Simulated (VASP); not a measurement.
# Ni in VASP: relaxation of cell and atoms with PBE

Aim: the relaxation of cell and atoms of Ni with PBE.

Everything below comes from runs of VASP 6.6.1. Logs are shortened: lines on timing, memory, paths and dates and some standing lists are left out, and cuts for length are marked.

### 1 The cell of the first run

The typed cell holds 1 atom: a = 3.072 Å, b = 3.072 Å, c = 3.072 Å, α = 119.88°, β = 119.89°, γ = 90.20°.

### 2 Relaxation of cell and atoms, PBE, collinear spin, ferromagnetic start

INCAR

```
PREC = Accurate
ENCUT = 600
EDIFF = 1E-6
ISMEAR = 0
SIGMA = 0.1
LREAL = False
LASPH = True
NELM = 150
ALGO = Fast
ISIF = 3
LWAVE = False
LCHARG = False
ISPIN = 2
MAGMOM = 0.83
LORBIT = 11
LMAXMIX = 4
GGA = PE
IBRION = 2
NSW = 80
EDIFFG = -0.05
```

KPOINTS

```
regular mesh
0
Gamma
  10 10 10
```

POSCAR

```
Ni
1.0
   -1.5388234271      1.5385510785      2.1685840146
    1.5388234271     -1.5385510785      2.1685840146
    1.5388234271      1.5385510785     -2.1685840146
Ni
1
Direct
    0.5000000000      0.5000000000      0.0000000000
```

Potentials or basis: VASP PAW PBE potentials, release 64 (Ni).

Command:

```sh
cat potpaw_PBE.64/Ni/POTCAR > POTCAR
mpirun -np 1 vasp_std > vasp.out
```

OUTCAR:

```text
PREC = Accurate
   ENCUT = 600
   EDIFF = 1E-6
   ISMEAR = 0
   LREAL = False
   LASPH = True
   NELM = 150
   ISIF = 3
   ISPIN = 2
   LORBIT = 11
   GGA = PE
   IBRION = 2
   NSW = 80
   EDIFFG = -0.05

 ion  position               nearest neighbor table
   1  0.500  0.500  0.000-

  LATTYP: Found a body centered orthorhombic cell.
 ALAT       =     3.0771021570
 B/A-ratio  =     1.0001770163
 C/A-ratio  =     1.4094975753

  Lattice vectors:

 A1 = (   1.5388234271,  -1.5385510785,  -2.1685840146)
 A2 = (  -1.5388234271,   1.5385510785,  -2.1685840146)
 A3 = (   1.5388234271,   1.5385510785,   2.1685840146)

Analysis of symmetry for initial positions (statically):
=====================================================================
 Subroutine PRICEL returns:
 Original cell was already a primitive cell.

 Routine SETGRP: Setting up the symmetry group for a
 body centered orthorhombic supercell.

 Subroutine GETGRP returns: Found  8 space group operations
 (whereof  8 operations were pure point group operations)
 out of a pool of  8 trial point group operations.

The static configuration has the point symmetry D_2h.

Analysis of symmetry for dynamics (positions and initial velocities):
=====================================================================
 Subroutine PRICEL returns:
 Original cell was already a primitive cell.

 Routine SETGRP: Setting up the symmetry group for a
 body centered orthorhombic supercell.

 Subroutine GETGRP returns: Found  8 space group operations
 (whereof  8 operations were pure point group operations)
 out of a pool of  8 trial point group operations.

The dynamic configuration has the point symmetry D_2h.

Analysis of structural, dynamic, and magnetic symmetry:
=====================================================================
 Subroutine PRICEL returns:
 Original cell was already a primitive cell.

 Routine SETGRP: Setting up the symmetry group for a
 body centered orthorhombic supercell.

 Subroutine GETGRP returns: Found  8 space group operations
 (whereof  8 operations were pure point group operations)
 out of a pool of  8 trial point group operations.

The overall configuration has the point symmetry D_2h.

 Subroutine INISYM returns: Found  8 space group operations
 (whereof  8 operations are pure point group operations),
 and found     1 'primitive' translations

----------------------------------------------------------------------------------------

                                     Primitive cell

  volume of cell :      20.5370

  direct lattice vectors                    reciprocal lattice vectors
    -1.538823427  1.538551079  2.168584015     0.000000000  0.324981086  0.230565197
     1.538823427 -1.538551079  2.168584015     0.324923569  0.000000000  0.230565197
     1.538823427  1.538551079 -2.168584015     0.324923569  0.324981086  0.000000000

  length of vectors
     3.072112236  3.072112236  3.072112236     0.398463318  0.398416410  0.459551990

  position of ions in fractional coordinates (direct lattice)
     0.500000000  0.500000000  0.000000000

  ion indices of the primitive-cell ions
   primitive index   ion index
                 1           1

----------------------------------------------------------------------------------------

 KPOINTS: regular mesh

Automatic generation of k-mesh.
 Grid dimensions read from file:
 generate k-points for:   10   10   10

 Generating k-lattice:

  Cartesian coordinates                     Fractional coordinates (reciprocal lattice)
     0.000000000  0.032498109  0.023056520     0.100000000  0.000000000 -0.000000000
     0.032492357  0.000000000  0.023056520     0.000000000  0.100000000 -0.000000000
     0.032492357  0.032498109  0.000000000     0.000000000  0.000000000  0.100000000

  Length of vectors
     0.039846332  0.039841641  0.045955199

  Shift w.r.t. Gamma in fractional coordinates (k-lattice)
     0.000000000  0.000000000  0.000000000

 Subroutine IBZKPT returns following result:
 ===========================================

 Found    171 irreducible k-points:

 Following reciprocal coordinates:
            Coordinates               Weight
  0.000000  0.000000  0.000000      1.000000
  0.100000 -0.000000  0.000000      4.000000
  0.200000 -0.000000  0.000000      4.000000
  0.300000  0.000000 -0.000000      4.000000
  0.400000  0.000000 -0.000000      4.000000
  0.500000 -0.000000  0.000000      2.000000
[... 16 lines left out ...]
 -0.400000  0.200000  0.000000      8.000000
 -0.300000  0.200000  0.000000      8.000000
 [... further k-points ...]
   k-points           NKPTS =    171   k-points in BZ     NKDIM =    171   number of bands    NBANDS=      9
   number of dos      NEDOS =    301   number of ions     NIONS =      1
   total plane-waves  NPLWV =  21952
   dimension x,y,z NGX =    28 NGY =   28 NGZ =   28
   dimension x,y,z NGXF=    56 NGYF=   56 NGZF=   56
   ions per type =               1
   NGX,Y,Z   is equivalent  to a cutoff of  15.15, 15.15, 15.15 a.u.
   NGXF,Y,Z  is equivalent  to a cutoff of  30.30, 30.30, 30.30 a.u.
 SYSTEM =  unknown system
   PREC   = accura    normal or accurate (medium, high low for compatibility)
   ISTART =      0    job   : 0-new  1-cont  2-samecut
   ICHARG =      2    charge: 1-file 2-atom 10-const
   ISPIN  =      2    spin polarized calculation?
   LNONCOLLINEAR =      F non collinear calculations
   LSORBIT =      F    spin-orbit coupling
   LASPH  =      T    aspherical Exc in radial PAW
   ENCUT  =  600.0 eV  44.10 Ry    6.64 a.u.   6.14  6.14  6.14*2*pi/ulx,y,z
   NELM   =    150;   NELMIN=  2; NELMDL= -5     # of ELM steps
   EDIFF  = 0.1E-05   stopping-criterion for ELM
   LREAL  =      F    real-space projection
   EDIFFG = -.5E-01   stopping-criterion for IOM
   NSW    =     80    number of steps for IOM
   IBRION =      2    ionic relax: 0-MD 1-quasi-New 2-CG
   NFREE  =      1    steps in history (QN), initial steepest desc. (CG)
   ISIF   =      3    stress and relaxation
   ISYM   =      2    0-nonsym 1-usesym 2-fastsym
   POTIM  = 0.5000    time-step for ionic-motion
   TEBEG  =    0.0;   TEEND  =   0.0 temperature during run
   PSTRESS=    0.0 pullay stress
   NELECT =      10.0000    total number of electrons
   NUPDOWN=      -1.0000    fix difference up-down
   EMIN   =  10.00;   EMAX   =-10.00  energy-range for DOS
   EFERMI =   0.00;   METHOD = LEGACY
   ISMEAR =     0;   SIGMA  =   0.10  broadening in eV -4-tet -1-fermi 0-gaus
   EFERMI_NEDOS =   21; number of points for ismear=-14 and -15
   IALGO  =     68    algorithm
   IMIX   =      4    mixing-type and parameters
     AMIX     =   0.40;   BMIX     =  1.00
     AMIX_MAG =   1.60;   BMIX_MAG =  1.00
  volume/ion in A,a.u.               =      20.54       138.59
  Fermi-wavevector in a.u.,A,eV,Ry     =   1.287941  2.433855 22.569223  1.658791
  Thomas-Fermi vector in A             =   2.419925
   LORBIT       =     11    0 simple, 1 ext, 2 COOP (PROOUT), +10 PAW based schemes
   GGA     = PE    functional components
   LHFCALC =     F    Hartree Fock is set to
   AEXX    =    0.0000 exact exchange contribution
   IVDW    =     0    specifies the selected vdW correction
   LEPSILON=     F    determine dielectric tensor
   LRPA    =     F    only Hartree local field effects (RPA)
 conjugate gradient relaxation of ions
 spin polarized calculation
 RMM-DIIS sequential band-by-band and
 Gauss-broadening in eV      SIGMA  =   0.10
  energy-cutoff  :      600.00
  volume of cell :       20.54
 maximum number of plane-waves:       701
 NGX is ok and might be reduce to    28
   NGX = 13   NGY = 13   NGZ = 13

--------------------------------------- Ionic step        1  -------------------------------------------

 number of electron      10.0000000 magnetization       0.8300000

 number of electron       9.9999998 magnetization       0.7344298

 Free energy of the ion-electron system (eV)
  ---------------------------------------------------
  ext. energy  EPLUGINS =         0.00000000
  ---------------------------------------------------
  free energy    TOTEN  =        -4.01411105 eV

  energy without entropy =       -3.99906879  energy(sigma->0) =       -4.00658992

 E-fermi :   2.9294     XC(G=0):  -9.9103

 val. band max:        2.9293773520   @ k =   0.1000   0.4000   0.0000
 cond. band min:       2.9295556983   @ k =   0.4000   0.1000   0.0000
 fundamental gap:      0.0001783463
 Fermi energy:         2.9294326359

 spin component 1

 k-point     1 :       0.0000    0.0000    0.0000
  band No.  band energies     occupation
      1      -2.5606      1.00000
      2       1.3894      1.00000
      3       1.3899      1.00000
      4       1.3982      1.00000
      5       1.9678      1.00000
      6       1.9773      1.00000
      7      20.8209      0.00000
      8      20.8264      0.00000
      9      21.2069      0.00000
[... 602 lines left out ...]
--------------------------------------- Ionic step        2  -------------------------------------------

 number of electron      10.0000000 magnetization      -0.0690850

 number of electron      10.0000000 magnetization       0.0125134

 E-fermi :  10.2396     XC(G=0): -12.6137

 val. band max:       10.2346824299   @ k =   0.5000   0.4000   0.0000
 cond. band min:      10.2460734757   @ k =   0.4000   0.5000   0.0000
 fundamental gap:      0.0113910458
 Fermi energy:        10.2396473934

 spin component 1

 k-point     1 :       0.0000    0.0000    0.0000
  band No.  band energies     occupation
      1      -0.4060      1.00000
      2       6.1022      1.00000
      3       6.1072      1.00000
      4       6.1110      1.00000
      5       7.0159      1.00000
      6       7.0441      1.00000
      7      30.4488      0.00000
      8      33.5275      0.00000
      9      33.5363      0.00000
[... 631 lines left out ...]
  FREE ENERGIE OF THE ION-ELECTRON SYSTEM (eV)
  ---------------------------------------------------
  free  energy   TOTEN  =        -4.7836208789 eV

  energy  without entropy=       -4.7721525637  energy(sigma->0) =       -4.77788672

[... ionic steps 4 to 7 ...]

--------------------------------------- Ionic step        8  -------------------------------------------

 number of electron       9.9999999 magnetization      -0.7237283

------------------------ aborting loop because EDIFF is reached ----------------------------------------

  FORCE on cell =-STRESS in cart. coord.  units (eV):
  Direction    XX          YY          ZZ          XY          YZ          ZX
  --------------------------------------------------------------------------------------
  -------------------------------------------------------------------------------------
  Total       -0.4594093     -0.4582275     -0.4439771     -0.0000000      0.0000000      0.0000000
  in kB      -64.9417483    -64.7746883    -62.7602671     -0.0000000      0.0000000      0.0000000
  external PRESSURE =     -64.1589012 kB  Pullay stress =       0.0000000 kB
[... 55 lines left out ...]
  energy  without entropy=       -5.4693156147  energy(sigma->0) =       -5.47360577

--------------------------------------- Ionic step       10  -------------------------------------------

 number of electron      10.0000001 magnetization      -0.7164852

 Free energy of the ion-electron system (eV)
  ---------------------------------------------------
  ext. energy  EPLUGINS =         0.00000000
  ---------------------------------------------------
  free energy    TOTEN  =        -5.47815029 eV

  energy without entropy =       -5.46959293  energy(sigma->0) =       -5.47387161

 E-fermi :   9.3663     XC(G=0): -13.2472

 val. band max:        9.3659097608   @ k =  -0.2000   0.4000   0.2000
 cond. band min:       9.3773204181   @ k =   0.2000   0.5000   0.1000
 fundamental gap:      0.0114106572
 Fermi energy:         9.3663172822

 spin component 1

 k-point     1 :       0.0000    0.0000    0.0000
  band No.  band energies     occupation
      1       0.3278      1.00000
      2       7.7032      1.00000
      3       7.7034      1.00000
      4       7.7131      1.00000
      5       8.6972      1.00000
      6       8.7075      1.00000
      7      32.9031      0.00000
      8      36.8923      0.00000
      9      36.8944      0.00000
[... 596 lines left out ...]
  FREE ENERGIE OF THE ION-ELECTRON SYSTEM (eV)
  ---------------------------------------------------
  free  energy   TOTEN  =        -5.4781502904 eV

  energy  without entropy=       -5.4695929275  energy(sigma->0) =       -5.47387161

 reached required accuracy - stopping structural energy minimisation

 total charge

# of ion       s       p       d       tot
------------------------------------------
    1        0.499   0.499   8.307   9.305

 magnetization (x)

# of ion       s       p       d       tot
------------------------------------------
    1        0.003   0.022  -0.752  -0.727
```

Wall time 28 min (1 thread of Intel Xeon Platinum 8375C at 2.90GHz (Ice Lake), shared host); peak memory 0.29 GiB.

What came out:

- Free energy: -5.4782 eV
- Relaxed volume: 10.90 Å³/atom
- Relaxed cell: a = 2.488 Å, b = 2.488 Å, c = 2.488 Å, α = 119.94°, β = 119.95°, γ = 90.09°
- Space group after relaxing (to 0.1 Å): Fm-3m (No. 225)
- Pressure after relaxing: -0.3 GPa
- Net moment: -0.72 μB per cell
- Site moments: Ni -0.73 μB
- Valence electrons inside the program's atomic spheres: Ni 9.30

Final structure:
```yaml
crystal:
  lattice:
    - [-1.24502, 1.24498, 1.75779]
    - [1.24502, -1.24498, 1.75779]
    - [1.24502, 1.24498, -1.75779]
  atoms:
    - { symbol: Ni, position: [0.50000, 0.50000, 0.00000] }
```

Caveat: the volume moved by over 15 % at a fixed basis, so the end points are rough.
